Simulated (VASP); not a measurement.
# BN (P6_3/mmc) in VASP: further runs, part 2 of 2

VASP 6.6.1. The steps go on from the part before.

### 4 Single point, PBE+D3(BJ)

This run uses another cell than the first one, of 7.97 Å³/atom.

The input, INCAR:

```
SYSTEM = BN
PREC = Accurate
ENCUT = 600
EDIFF = 1E-6
ISMEAR = 0
SIGMA = 0.01
LREAL = .False.
LASPH = .True.
NELM = 120
ALGO = Normal
ISIF = 2
LWAVE = .False.
LCHARG = .False.
GGA = PE
IVDW = 12
NBANDS = 16
GGA_COMPAT = .False.
```

The input, KPOINTS:

```
Automatic mesh
0
Gamma
  12 12 4
  0 0 0
```

The input, POSCAR:

```
BN
1.0
    2.4942314994      0.0000000000      0.0000000000
   -1.2471157497      2.1600678414      0.0000000000
    0.0000000000      0.0000000000      5.9192124998
B N
2 2
Direct
    0.3333333333      0.6666666667      0.0000000000
    0.6666666667      0.3333333333      0.5000000000
    0.6666666667      0.3333333333      0.0000000000
    0.3333333333      0.6666666667      0.5000000000
```

On the command line:

```bash
> cat potpaw_PBE.64/B/POTCAR potpaw_PBE.64/N/POTCAR > POTCAR
> mpirun -np 1 vasp_std > vasp.out
```

Run time: 29 s. Hardware: 1 thread of Intel Xeon (Emerald Rapids), shared host; peak memory 0.18 GiB.

The run converged. Its results:

| Item | Value |
| --- | --- |
| Free energy | -35.6602 eV |
| Pressure | 5.9 GPa |
| Band gap on the k mesh | 4.10 eV (least direct gap 4.36 eV) |
| Dispersion energy per atom | -0.163 eV |

Stress tensor (GPa, compression positive):
```
5.95 0.00 0.00
0.00 5.95 0.00
0.00 0.00 5.71
```

Levels at points of the mesh, in eV from the valence-band top:
| k point | band 4 | band 5 | band 6 | band 7 | band 8 | band 9 | band 10 | band 11 | band 12 | band 13 |
| --- | --- | --- | --- | --- | --- | --- | --- | --- | --- | --- |
| (0.00, 0.00, 0.00) | -3.40 | -1.43 | -1.43 | -1.32 | -1.32 | 6.11 | 11.46 | 11.46 | 11.59 | 11.75 |
| (0.50, 0.00, 0.00) | -8.93 | -4.30 | -4.12 | -2.01 | -0.26 | 4.10 | 6.24 | 9.73 | 9.82 | 13.34 |
| (0.00, 0.00, 0.50) | -5.42 | -1.38 | -1.38 | -1.38 | -1.38 | 9.09 | 9.09 | 11.60 | 11.60 | 11.60 |
| (0.50, 0.00, 0.50) | -9.04 | -4.21 | -4.21 | -1.04 | -1.04 | 4.65 | 4.65 | 10.03 | 10.03 | 14.32 |

Caveat: the cell stands under pressure. A k mesh can miss the band edges.

### 5 Relaxation of cell and atoms, PBE+D3(BJ), target pressure 9.5 GPa, at which the enthalpy is minimised

This run uses another cell than the first one, of 7.97 Å³/atom.

The input, INCAR:

```
SYSTEM = BN
ALGO = Normal
EDIFF = 1E-7
EDIFFG = -0.002
ENCUT = 600
GGA = PE
GGA_COMPAT = .FALSE.
IBRION = 2
ISIF = 3
ISMEAR = 0
IVDW = 12
LASPH = .TRUE.
LCHARG = .FALSE.
LREAL = .FALSE.
LWAVE = .FALSE.
NELM = 120
NELMIN = 4
NSW = 80
PREC = Accurate
PSTRESS = 95.0
SIGMA = 0.01
```

The input, KPOINTS:

```
k-points
0
G
  12 12 4
  0 0 0
```

POSCAR is that of step 4.

On the command line:

```bash
> cat potpaw_PBE.64/B/POTCAR potpaw_PBE.64/N/POTCAR > POTCAR
> mpirun -np 1 vasp_std > vasp.out
```

Wall time 3 min (1 thread of Intel Xeon (Emerald Rapids), shared host); peak memory 0.17 GiB.

The run converged. Its results:

| Property | Result |
| --- | --- |
| Free energy | -35.5966 eV |
| Relaxed volume | 7.63 Å³/atom |
| Relaxed cell | a = 2.488 Å, b = 2.488 Å, c = 5.694 Å, α = 90.00°, β = 90.00°, γ = 120.00° |
| Space group after relaxing (to 0.1 Å) | P6_3/mmc (No. 194) |
| Energy change on relaxing (the run minimises the enthalpy) | +15.9 meV/atom |
| Ionic steps | 9 |
| Pressure after relaxing | 9.5 GPa |
| Band gap on the k mesh | 4.10 eV (least direct gap 4.33 eV) |
| Dispersion energy per atom | -0.171 eV |

Stress tensor (GPa, compression positive):
```
9.54 0.00 0.00
0.00 9.54 0.00
0.00 0.00 9.46
```

The path:
| step | energy change (eV) | largest force (eV/Å) | pressure (GPa) | volume (Å³) |
| --- | --- | --- | --- | --- |
| 1 | 0.0000 | 0.0000 | 5.86 | 31.89 |
| 2 | 0.0498 | 0.0000 | 13.73 | 31.06 |
| 3 | 0.0193 | 0.0000 | 9.57 | 31.49 |
| 4 | 0.0310 | 0.0000 | 9.57 | 31.18 |
| 5 | 0.0605 | 0.0000 | 9.66 | 30.59 |
| 6 | 0.0658 | 0.0000 | 9.69 | 30.49 |
| 7 | 0.0646 | 0.0000 | 9.68 | 30.51 |
| 8 | 0.0604 | 0.0000 | 8.92 | 30.59 |
| 9 | 0.0636 | 0.0000 | 9.51 | 30.53 |

Final structure:
```cif
data_structure
_symmetry_space_group_name_H-M 'P 1'
_symmetry_Int_Tables_number 1
_cell_length_a 2.4882
_cell_length_b 2.4882
_cell_length_c 5.6942
_cell_angle_alpha 90.000
_cell_angle_beta 90.000
_cell_angle_gamma 120.000
_cell_volume 30.53
loop_
_atom_site_label
_atom_site_type_symbol
_atom_site_fract_x
_atom_site_fract_y
_atom_site_fract_z
_atom_site_occupancy
B1 B 0.33333 0.66667 0.00000 1
B2 B 0.66667 0.33333 0.50000 1
N1 N 0.66667 0.33333 0.00000 1
N2 N 0.33333 0.66667 0.50000 1
```

Levels at points of the mesh, in eV from the valence-band top:
```
           k point  band 6  band 7  band 8  band 9  band 10  band 11
(0.00, 0.00, 0.00)   -1.44   -1.29   -1.29    6.54    11.47    11.47
(0.50, 0.00, 0.00)   -4.10   -2.23   -0.19    4.13     6.56     9.80
(0.00, 0.00, 0.50)   -1.37   -1.37   -1.37    9.71     9.71    11.65
(0.50, 0.00, 0.50)   -4.23   -1.05   -1.05    4.67     4.67    10.12
```

Caveat: the cell is relaxed towards a set pressure, so the run minimises the enthalpy, not the energy.

### 6 Single point, PBE+D3(BJ)

This run uses another cell than the first one, of 8.52 Å³/atom.

The input, INCAR:

```
SYSTEM = BN
PREC     = Accurate       ! precision mode
ENCUT    = 600            ! plane-wave cutoff, eV
EDIFF    = 1E-6           ! SCF threshold, eV
ISMEAR   = 0              ! smearing method
SIGMA    = 0.01           ! smearing width, eV
LREAL    = .False.        ! projectors in reciprocal space
LASPH    = .True.         ! aspherical terms in the spheres
NELM     = 120            ! most SCF steps
ALGO     = Normal         ! electronic algorithm
ISIF     = 2              ! what is computed and relaxed
LWAVE    = .False.        ! write WAVECAR
LCHARG   = .False.        ! write CHGCAR
GGA      = PE             ! functional
IVDW     = 12             ! dispersion correction
NBANDS   = 16             ! bands
GGA_COMPAT= .False.
```

The input, KPOINTS:

```
Automatic mesh
0
Gamma
  12 12 4
  0 0 0
```

The input, POSCAR:

```
BN
1.0
    2.5019603054      0.0000000000      0.0000000000
   -1.2509801527      2.1667611837      0.0000000000
    0.0000000000      0.0000000000      6.2870042795
B N
2 2
Direct
    0.3333333333      0.6666666667      0.0000000000
    0.6666666667      0.3333333333      0.5000000000
    0.6666666667      0.3333333333      0.0000000000
    0.3333333333      0.6666666667      0.5000000000
```

Potentials or basis: VASP PAW PBE potentials, release 64 (B, N).

On the command line:

```bash
> cat potpaw_PBE.64/B/POTCAR potpaw_PBE.64/N/POTCAR > POTCAR
> mpirun -np 1 vasp_std > vasp.out
```

Run time: 26 s. Hardware: 1 thread of Intel Xeon 8481C, shared host; peak memory 0.18 GiB.

The run converged. Its results:

```yaml
Free_energy: -35.7130 eV
Pressure: 1.9 GPa
Band_gap_on_the_k_mesh: 4.16 eV (least direct gap 4.51 eV)
Dispersion_energy_per_atom: -0.151 eV
```

Stress tensor (GPa, compression positive):
```
1.94 0.00 0.00
0.00 1.94 0.00
0.00 0.00 1.73
```

Levels at points of the mesh, in eV from the valence-band top:
```csv
k point,band 4,band 5,band 6,band 7,band 8,band 9,band 10,band 11,band 12,band 13
"(0.00, 0.00, 0.00)",-3.80,-1.39,-1.39,-1.32,-1.32,5.59,10.91,11.48,11.48,11.67
"(0.50, 0.00, 0.00)",-8.88,-4.22,-4.11,-1.69,-0.36,4.16,5.87,9.57,9.87,12.96
"(0.00, 0.00, 0.50)",-5.34,-1.36,-1.36,-1.36,-1.36,8.26,8.26,11.57,11.57,11.57
"(0.50, 0.00, 0.50)",-8.94,-4.16,-4.16,-0.98,-0.98,4.68,4.68,9.93,9.93,13.88
```

A k mesh can miss the band edges.

### 7 Summary

| task | cell | gap on the mesh (eV) | pressure (GPa) |
| --- | --- | --- | --- |
| relaxation of cell and atoms | relaxed to 1 GPa from a = 2.507, b = 2.507, c = 6.618 Å, angles 90.0, 90.0, 120.0°, 4 atoms | 4.18 | 1.0 |
| single point | a = 2.488, b = 2.488, c = 5.709 Å, angles 90.0, 90.0, 120.0°, 4 atoms | 4.10 | 9.4 |
| single point | a = 2.494, b = 2.494, c = 5.919 Å, angles 90.0, 90.0, 120.0°, 4 atoms | 4.10 | 5.9 |
| relaxation of cell and atoms | relaxed to 9.5 GPa from a = 2.494, b = 2.494, c = 5.919 Å, angles 90.0, 90.0, 120.0°, 4 atoms | 4.10 | 9.5 |
| single point | a = 2.502, b = 2.502, c = 6.287 Å, angles 90.0, 90.0, 120.0°, 4 atoms | 4.16 | 1.9 |

Alike in all rows: level PBE+D3(BJ); potentials or basis VASP PAW PBE potentials, release 64 (B, N); no spin polarisation; k mesh 12 × 12 × 4; cutoff (eV) 600; smearing gaussian 0.01 eV.

Caveats: the cell is relaxed towards a set pressure, so the run minimises the enthalpy, not the energy (at least some runs); the cell stands under pressure (at least some runs).

Total energies depend on the potentials used, so only differences within one code and one set of settings carry meaning.
